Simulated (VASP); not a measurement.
**Na: single point with PBEsol**

Na:

```xyz
1
Lattice="-2.4476 2.4476 2.4476 2.4476 -2.4476 2.4476 2.4476 2.4476 -2.4476" Properties=species:S:1:pos:R:3 pbc="T T T"
Na    0.0000    0.0000    0.0000
```

This cell differs from its parent crystal: Cs replaced by Na, lengths x 0.808, strained.

```json
{
  "Program": "VASP 6.6.1",
  "Task": "single point",
  "Functional": "PBEsol",
  "Potentials or basis": "VASP PAW PBE potentials, release 64 (Na_pv)",
  "Cutoff": "500 eV",
  "k mesh": "6 × 6 × 6",
  "Occupations": "gaussian, width 0.1 eV",
  "Spin": "no spin polarisation"
}
```

```
Pressure               : -1.5 GPa
Band gap on the k mesh : zero (an odd number of electrons rules out a gap without spin polarisation)
```

Levels at points of the mesh, in eV from the Fermi level:
```csv
k point,band 1,band 2,band 3,band 4,band 5,band 6
"(0.00, 0.00, 0.00)",-25.27,-25.27,-25.27,-2.45,9.05,9.05
"(0.50, 0.00, 0.00)",-25.28,-25.27,-25.27,0.65,0.75,6.46
"(0.50, 0.50, 0.50)",-25.28,-25.28,-25.28,3.56,3.56,3.56
```

Run time: 4.4 s on 1 thread of Intel(R) Xeon(R) Processor (Emerald Rapids) (shared host), peak memory 0.16 GiB.

Caveat: the cell differs from its parent crystal (Cs replaced by Na, lengths x 0.808, strained); the PAW data sets were made with another functional, which shifts forces and pressure a little.
